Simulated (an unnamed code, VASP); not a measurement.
AlInAsP3: VASP beside the unnamed code

```
Al In P As
1.0
     5.17374    0.00000    0.00000
    -2.58687    4.48059    0.00000
     0.00000    0.00000    5.24108
Al In P As
1 1 3 1
Cartesian
  0.0000 2.9871 0.0000
  0.0000 0.0000 0.0000
  1.0952 3.6194 2.6205
  -1.0952 3.6194 2.6205
  0.0000 1.7224 2.6205
  2.5869 1.4935 0.0000
```

Change from the starting cell: species swapped into the LaAlCuNi3 type (P-6m2, No. 187).

Alike in both runs: functional PBE; k mesh 6 × 6 × 4; occupations gaussian, width 0.1 eV; no spin polarisation.

The unnamed code relaxed the structure, and its values are those at the end. VASP's run is a single point on that final structure, the one shown.

|  | VASP | unnamed code |
| --- | --- | --- |
| version | VASP 6.6.1 | unnamed code |
| potentials or method | VASP PAW PBE potentials, release 64 (Al, In_d, P, As_d) | scalar-relativistic, plane waves, PAW |
| plane-wave cutoff (eV) | 510 | 420 |
| valence electrons in the cell | 46 | 46 |

The unnamed code gave:

```
gap on the k mesh at the Fermi level (eV) : none
pressure (GPa)                            : 0.0
rms of the force components (eV/Å)        : 0.012
```

Problem. Estimate VASP's values.

Solution. gap on the k mesh at the Fermi level (eV): none; pressure (GPa): -0.1; rms of the force components (eV/Å): 0.052.

A gap of «none» marks a metal or a gap that the smearing closes.

How long it took:

|  | VASP | unnamed code |
| --- | --- | --- |
| wall time | not given | 92 s |
| run on | 1 core | 1 thread |
| processor | AMD EPYC 9R45 (Zen 5) | Intel Xeon at 2.5 GHz (Skylake/Cascade Lake) |
| launch command | `mpirun -np 1 vasp_std > vasp.out` | `dft run input.yaml --threads 1 --pin off --max-ram 2560MiB --backend cpu --events-out ev --progress --plain --runs-dir out` |

Each run was timed once on a host shared with other jobs, which can slow it. The unnamed code's time covers its whole relaxation, of 6 steps. The unnamed code was a development build. These times show the scale of the cost.
